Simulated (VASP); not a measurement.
A run of VASP 6.6.1 is set up as follows.

File INCAR:

```
SYSTEM = BaO
PREC = Accurate
ENCUT = 600
EDIFF = 1E-6
ISMEAR = 0
SIGMA = 0.01
LREAL = .False.
LASPH = .True.
NELM = 120
ALGO = Normal
ISIF = 2
LWAVE = .False.
LCHARG = .False.
GGA = PE
NBANDS = 15
GGA_COMPAT = .False.
```

KPOINTS

```
regular mesh
0
Gamma
  4 4 4
  0 0 0
```

File POSCAR:

```
BaO
1.0
    0.0000000000      2.5983813200      2.5983813200
    2.5983813200      0.0000000000      2.5983813200
    2.5983813200      2.5983813200      0.0000000000
Ba O
1 1
Direct
    0.0000000000      0.0000000000      0.0000000000
    0.5000000000      0.5000000000      0.5000000000
```

Potentials or basis: VASP PAW PBE potentials, release 64 (Ba_sv, O).

The run is started by

```sh
$ cat potpaw_PBE.64/Ba_sv/POTCAR potpaw_PBE.64/O/POTCAR > POTCAR
$ mpirun -np 1 vasp_std > vasp.out
```

(1) Estimate the pressure.

(2) What does it give for the band gap on the k mesh?

Answers

(1) 27.2 GPa.

(2) 1.08 eV, direct.

Caveat: the k points lie up to 0.52 Å⁻¹ apart; spin-orbit coupling is left out, which moves the levels of the heavy elements.

Timing: the PBE single point behind this (2 atoms in its input) took 21 s of wall time on one MPI rank of AMD EPYC 7R13. The host was shared, so the time is rough.
